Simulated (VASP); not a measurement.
Here is a VASP 6.6.1 calculation.

The input INCAR:

```
  ALGO = Normal
  EDIFF = 1E-7
  ENCUT = 520
  ISIF = 2
  ISMEAR = 0
  LASPH = T
  LCHARG = F
  LREAL = F
  LWAVE = F
  NBANDS = 50
  NELM = 60
  PREC = Accurate
  SIGMA = 0.1
```

File KPOINTS:

```
k-points
0
Gamma
  9 9 8
```

File POSCAR:

```
Ta2N
1.0
    5.3861833827      0.0000000029      0.0000000000
   -2.6930916939      4.6645716374      0.0000000000
    0.0000000000      0.0000000000      5.0165616717
Ta N
6 3
Direct
    0.6680003591      0.6680003591      0.7510649716
    0.0000000000      0.3319996409      0.7510649716
    0.3319996409      0.0000000000      0.7510649716
    0.3319996409      0.3319996409      0.2489350284
    0.0000000000      0.6680003591      0.2489350284
    0.6680003591      0.0000000000      0.2489350284
    0.6666666667      0.3333333333      0.5000000000
    0.3333333333      0.6666666667      0.5000000000
    0.0000000000      0.0000000000      0.0000000000
```

Potentials or basis: VASP PAW LDA potentials, release 64 (Ta_pv, N).

The run is started by

```sh
$ cat potpaw_LDA.64/Ta_pv/POTCAR potpaw_LDA.64/N/POTCAR > POTCAR
$ mpirun -np 1 vasp_std > vasp.out
```

Problem. Estimate the largest force.

Solution. 0.012 eV/Å.

Problem. What does it give for the pressure?

Solution. -21.6 GPa.

Problem. Predict the band gap on the k mesh.

Solution. Zero (an odd number of electrons rules out a gap without spin polarisation).

Forces in eV/Å, atoms in the order of the input:
```
Ta  -0.003 -0.006  0.010
Ta  -0.003  0.006  0.010
Ta   0.006  0.000  0.010
Ta   0.003  0.006 -0.010
Ta   0.003 -0.006 -0.010
Ta  -0.006  0.000 -0.010
N    0.000  0.000  0.000
N    0.000  0.000  0.000
N    0.000  0.000  0.000
```

Caveat: the cell stands under tension; spin-orbit coupling is left out, which moves the levels of the heavy elements.

Cost: the LDA single point behind this (9 atoms in its input) took 8 min of wall time on one MPI rank of Intel Xeon 8481C. The host was shared, so the time is rough.
